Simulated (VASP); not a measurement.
# Be6S (I4/mmm) in VASP: single point with PBE

Aim: the single point of Be6S with PBE.

All numbers are computed with VASP 6.6.1; they aren't measurements. Logs are shortened: lines on timing, memory, paths and dates and some standing lists are left out, and cuts for length are marked.

## (1) The cell of the first run

The structure is tetragonal, space group I4/mmm (No. 139). Conventional cell: a = 3.275 Å, b = 3.275 Å, c = 12.739 Å, α = 90.00°, β = 90.00°, γ = 90.00°. Be (site symmetry 2mm) has 8 Be at 2.15 to 2.32 Å and 2 S at 2.38 Å within 2.8 Å. Within 2.8 Å of Be (site symmetry 4mm) lie 12 Be at 2.15 to 2.32 Å. Within 3.1 Å of S (site symmetry 4/mmm) lie 8 Be at 2.38 Å.

## (2) Single point, PBE

INCAR

```
SYSTEM = Be6S
PREC = Accurate
ENCUT = 520
EDIFF = 1E-6
ISMEAR = 0
SIGMA = 0.1
LREAL = .False.
LASPH = .True.
NELM = 80
ALGO = Normal
ISIF = 2
LWAVE = .False.
LCHARG = .True.
GGA = PE
LELF = .True.
LVHAR = .True.
NBANDS = 18
```

KPOINTS

```
Automatic mesh
0
Gamma
  14 14 14
  0 0 0
```

POSCAR

```
Be6S
1.0
   -1.6372913996      1.6372913996      6.3695203063
    1.6372913996     -1.6372913996      6.3695203063
    1.6372913996      1.6372913996     -6.3695203063
Be S
6 1
Direct
    0.3647493341      0.8647493341      0.5000000000
    0.7441828707      0.7441828707      0.0000000000
    0.8647493341      0.3647493341      0.5000000000
    0.6352506659      0.1352506659      0.5000000000
    0.1352506659      0.6352506659      0.5000000000
    0.2558171293      0.2558171293      0.0000000000
    0.0000000000      0.0000000000      0.0000000000
```

Potentials or basis: VASP PAW PBE potentials, release 64 (Be, S).

On the command line:

```
$ cat potpaw_PBE.64/Be/POTCAR potpaw_PBE.64/S/POTCAR > POTCAR
$ mpirun -np 1 vasp_std > vasp.out
```

OUTCAR:

```text
SYSTEM = Be6S
   PREC = Accurate
   ENCUT = 520
   EDIFF = 1E-6
   ISMEAR = 0
   LREAL = .False.
   LASPH = .True.
   NELM = 80
   ISIF = 2
   GGA = PE

 ion  position               nearest neighbor table
   1  0.365  0.865  0.500-   6 2.15   6 2.15   2 2.24   2 2.24   3 2.32   3 2.32   3 2.32   3 2.32
                             7 2.38   7 2.38
   2  0.744  0.744  0.000-   4 2.15   5 2.15   4 2.15   5 2.15   1 2.24   3 2.24   1 2.24   3 2.24
                             6 2.32   6 2.32   6 2.32   6 2.32
   3  0.865  0.365  0.500-   6 2.15   6 2.15   2 2.24   2 2.24   1 2.32   1 2.32   1 2.32   1 2.32
                             7 2.38   7 2.38
   4  0.635  0.135  0.500-   2 2.15   2 2.15   6 2.24   6 2.24   5 2.32   5 2.32   5 2.32   5 2.32
                             7 2.38   7 2.38
   5  0.135  0.635  0.500-   2 2.15   2 2.15   6 2.24   6 2.24   4 2.32   4 2.32   4 2.32   4 2.32
                             7 2.38   7 2.38
   6  0.256  0.256  0.000-   3 2.15   1 2.15   1 2.15   3 2.15   4 2.24   5 2.24   5 2.24   4 2.24
                             2 2.32   2 2.32   2 2.32   2 2.32
   7  0.000  0.000  0.000-   1 2.38   3 2.38   4 2.38   5 2.38   4 2.38   5 2.38   3 2.38   1 2.38

  LATTYP: Found a body centered tetragonal cell.
 ALAT       =     3.2745827992
 C/A-ratio  =     3.8902789741

  Lattice vectors:

 A1 = (  -1.6372913996,   1.6372913996,   6.3695203063)
 A2 = (   1.6372913996,  -1.6372913996,   6.3695203063)
 A3 = (   1.6372913996,   1.6372913996,  -6.3695203063)

Analysis of symmetry for initial positions (statically):
=====================================================================
 Subroutine PRICEL returns:
 Original cell was already a primitive cell.

 Routine SETGRP: Setting up the symmetry group for a
 body centered tetragonal supercell.

 Subroutine GETGRP returns: Found 16 space group operations
 (whereof 16 operations were pure point group operations)
 out of a pool of 16 trial point group operations.

The static configuration has the point symmetry D_4h.

Analysis of symmetry for dynamics (positions and initial velocities):
=====================================================================
 Subroutine PRICEL returns:
 Original cell was already a primitive cell.

 Routine SETGRP: Setting up the symmetry group for a
 body centered tetragonal supercell.

 Subroutine GETGRP returns: Found 16 space group operations
 (whereof 16 operations were pure point group operations)
 out of a pool of 16 trial point group operations.

The dynamic configuration has the point symmetry D_4h.

 Subroutine INISYM returns: Found 16 space group operations
 (whereof 16 operations are pure point group operations),
 and found     1 'primitive' translations

----------------------------------------------------------------------------------------

                                     Primitive cell

  volume of cell :      68.2997

  direct lattice vectors                    reciprocal lattice vectors
    -1.637291400  1.637291400  6.369520306     0.000000000  0.305382414  0.078498847
     1.637291400 -1.637291400  6.369520306     0.305382414  0.000000000  0.078498847
     1.637291400  1.637291400 -6.369520306     0.305382414  0.305382414  0.000000000

  length of vectors
     6.777332454  6.777332454  6.777332454     0.315310145  0.315310145  0.431875952

  position of ions in fractional coordinates (direct lattice)
     0.364749334  0.864749334  0.500000000
     0.744182871  0.744182871  0.000000000
     0.864749334  0.364749334  0.500000000
     0.635250666  0.135250666  0.500000000
     0.135250666  0.635250666  0.500000000
     0.255817129  0.255817129  0.000000000
     0.000000000  0.000000000  0.000000000

  ion indices of the primitive-cell ions
   primitive index   ion index
                 1           1
                 2           2
                 3           3
                 4           4
                 5           5
                 6           6
                 7           7

----------------------------------------------------------------------------------------

 KPOINTS: Automatic mesh

Automatic generation of k-mesh.
 Grid dimensions read from file:
 generate k-points for:   14   14   14

 Generating k-lattice:

  Cartesian coordinates                     Fractional coordinates (reciprocal lattice)
     0.000000000  0.021813030  0.005607061     0.071428571  0.000000000 -0.000000000
     0.021813030  0.000000000  0.005607061     0.000000000  0.071428571 -0.000000000
     0.021813030  0.021813030  0.000000000     0.000000000  0.000000000  0.071428571

  Length of vectors
     0.022522153  0.022522153  0.030848282

  Shift w.r.t. Gamma in fractional coordinates (k-lattice)
     0.000000000  0.000000000  0.000000000

 Subroutine IBZKPT returns following result:
 ===========================================

 Found    244 irreducible k-points:

 Following reciprocal coordinates:
            Coordinates               Weight
  0.000000  0.000000  0.000000      1.000000
  0.071429  0.000000 -0.000000      8.000000
  0.142857  0.000000 -0.000000      8.000000
  0.214286  0.000000 -0.000000      8.000000
  0.285714  0.000000 -0.000000      8.000000
  0.357143  0.000000 -0.000000      8.000000
[... 16 lines left out ...]
  0.214286  0.142857 -0.000000     16.000000
  0.285714  0.142857 -0.000000     16.000000
 [... further k-points ...]
   k-points           NKPTS =    244   k-points in BZ     NKDIM =    244   number of bands    NBANDS=     18
   number of dos      NEDOS =    301   number of ions     NIONS =      7
   total plane-waves  NPLWV = 125000
   dimension x,y,z NGX =    50 NGY =   50 NGZ =   50
   dimension x,y,z NGXF=   100 NGYF=  100 NGZF=  100
   ions per type =               6   1
   NGX,Y,Z   is equivalent  to a cutoff of  12.26, 12.26, 12.26 a.u.
   NGXF,Y,Z  is equivalent  to a cutoff of  24.53, 24.53, 24.53 a.u.
 SYSTEM =  Be6S
   PREC   = accura    normal or accurate (medium, high low for compatibility)
   ISTART =      0    job   : 0-new  1-cont  2-samecut
   ICHARG =      2    charge: 1-file 2-atom 10-const
   ISPIN  =      1    spin polarized calculation?
   LNONCOLLINEAR =      F non collinear calculations
   LSORBIT =      F    spin-orbit coupling
   LASPH  =      T    aspherical Exc in radial PAW
   ENCUT  =  520.0 eV  38.22 Ry    6.18 a.u.  12.60 12.60 12.60*2*pi/ulx,y,z
   NELM   =     80;   NELMIN=  2; NELMDL= -5     # of ELM steps
   EDIFF  = 0.1E-05   stopping-criterion for ELM
   LREAL  =      F    real-space projection
   EDIFFG = 0.1E-04   stopping-criterion for IOM
   NSW    =      0    number of steps for IOM
   IBRION =     -1    ionic relax: 0-MD 1-quasi-New 2-CG
   NFREE  =      0    steps in history (QN), initial steepest desc. (CG)
   ISIF   =      2    stress and relaxation
   ISYM   =      2    0-nonsym 1-usesym 2-fastsym
   POTIM  = 0.5000    time-step for ionic-motion
   TEBEG  =    0.0;   TEEND  =   0.0 temperature during run
   PSTRESS=    0.0 pullay stress
   NELECT =      18.0000    total number of electrons
   NUPDOWN=      -1.0000    fix difference up-down
   EMIN   =  10.00;   EMAX   =-10.00  energy-range for DOS
   EFERMI =   0.00;   METHOD = LEGACY
   ISMEAR =     0;   SIGMA  =   0.10  broadening in eV -4-tet -1-fermi 0-gaus
   EFERMI_NEDOS =   21; number of points for ismear=-14 and -15
   IALGO  =     38    algorithm
   IMIX   =      4    mixing-type and parameters
     AMIX     =   0.40;   BMIX     =  1.00
     AMIX_MAG =   1.60;   BMIX_MAG =  1.00
  volume/ion in A,a.u.               =       9.76        65.84
  Fermi-wavevector in a.u.,A,eV,Ry     =   1.049606  1.983467 14.989154  1.101672
  Thomas-Fermi vector in A             =   2.184575
   LORBIT       =      0    0 simple, 1 ext, 2 COOP (PROOUT), +10 PAW based schemes
   GGA     = PE    functional components
   LHFCALC =     F    Hartree Fock is set to
   AEXX    =    0.0000 exact exchange contribution
   IVDW    =     0    specifies the selected vdW correction
   LEPSILON=     F    determine dielectric tensor
   LRPA    =     F    only Hartree local field effects (RPA)
 non-spin polarized calculation
 Gauss-broadening in eV      SIGMA  =   0.10
  energy-cutoff  :      520.00
  volume of cell :       68.30
 maximum number of plane-waves:      1883
   NGX = 25   NGY = 25   NGZ = 25

 number of electron      17.9999999 magnetization

 Free energy of the ion-electron system (eV)
  ---------------------------------------------------
  ext. energy  EPLUGINS =         0.00000000
  ---------------------------------------------------
  free energy    TOTEN  =       -26.10181018 eV

  energy without entropy =      -26.09633901  energy(sigma->0) =      -26.09907460

 E-fermi :   6.7600     XC(G=0): -10.3332

 val. band max:        6.7423753078   @ k =   0.4286   0.4286   0.0714
 cond. band min:       6.7612692859   @ k =  -0.0714   0.2857   0.0714
 fundamental gap:      0.0188939780
 Fermi energy:         6.7600131503

 k-point     1 :       0.0000    0.0000    0.0000
  band No.  band energies     occupation
      1      -8.6967      2.00000
      2      -2.9452      2.00000
      3      -2.1901      2.00000
      4       3.5380      2.00000
      5       3.5380      2.00000
      6       3.6677      2.00000
[... 10 lines left out ...]
     17      12.4482      0.00000
     18      13.6809      0.00000

 k-point     2 :       0.0714    0.0000   -0.0000
  band No.  band energies     occupation
      1      -8.6584      2.00000
      2      -2.9246      2.00000
      3      -2.1065      2.00000
      4       3.1314      2.00000
      5       3.5674      2.00000
      6       3.6247      2.00000
[... 10 lines left out ...]
     17      12.5466      0.00000
     18      14.0052      0.00000
[... 442 lines left out ...]
 k-point    24 :       0.2857    0.1429   -0.0000
  band No.  band energies     occupation
      1      -8.0199      2.00000
      2      -2.4562      2.00000
      3      -0.6258      2.00000
      4       0.5177      2.00000
      5       2.1733      2.00000
      6       2.7492      2.00000
[... 10 lines left out ...]
     17      13.5880      0.00000
     18      14.9352      0.00000

 [... further k-points ...]

------------------------ aborting loop because EDIFF is reached ----------------------------------------

  FORCE on cell =-STRESS in cart. coord.  units (eV):
  Direction    XX          YY          ZZ          XY          YZ          ZX
  --------------------------------------------------------------------------------------
  -------------------------------------------------------------------------------------
  Total        0.0269472      0.0269472      0.0405981      0.0000000      0.0000000      0.0000000
  in kB        0.6321297      0.6321297      0.9523516      0.0000000      0.0000000      0.0000000
  external PRESSURE =       0.7388703 kB  Pullay stress =       0.0000000 kB

 VOLUME and BASIS-vectors are now :
 -----------------------------------------------------------------------------
  energy-cutoff  :      520.00
  volume of cell :       68.30
      direct lattice vectors                 reciprocal lattice vectors
    -1.637291400  1.637291400  6.369520306     0.000000000  0.305382414  0.078498847
     1.637291400 -1.637291400  6.369520306     0.305382414  0.000000000  0.078498847
     1.637291400  1.637291400 -6.369520306     0.305382414  0.305382414  0.000000000

 POSITION                                       TOTAL-FORCE (eV/Angst)
 -----------------------------------------------------------------------------------
      1.63729      0.00000      4.64656         0.000000     -0.000000      0.005801
      0.00000      0.00000      9.48018        -0.000000     -0.000000      0.002818
      0.00000      1.63729      4.64656        -0.000000      0.000000      0.005801
     -0.00000      1.63729      1.72296        -0.000000      0.000000     -0.005801
      1.63729     -0.00000      1.72296         0.000000     -0.000000     -0.005801
      0.00000      0.00000      3.25886         0.000000      0.000000     -0.002818
      0.00000      0.00000      0.00000         0.000000      0.000000     -0.000000
 -----------------------------------------------------------------------------------
    total drift:                                0.000000      0.000000      0.000000

  FREE ENERGIE OF THE ION-ELECTRON SYSTEM (eV)
  ---------------------------------------------------
  free  energy   TOTEN  =       -26.1018101845 eV

  energy  without entropy=      -26.0963390137  energy(sigma->0) =      -26.09907460
```

Wall time 7.6 min (1 thread of Intel Xeon 6975P-C (Granite Rapids), shared host); peak memory 0.5 GiB.

Results:

```
Free energy            : -26.1018 eV
Pressure               : 0.1 GPa
Largest force          : 0.006 eV/Å
Band gap on the k mesh : zero (bands 9 and 10 overlap by 2.09 eV)
```

Forces in eV/Å, atoms in the order of the input:
```
Be   0.000  0.000  0.006
Be   0.000  0.000  0.003
Be   0.000  0.000  0.006
Be   0.000  0.000 -0.006
Be   0.000  0.000 -0.006
Be   0.000  0.000 -0.003
S    0.000  0.000  0.000
```
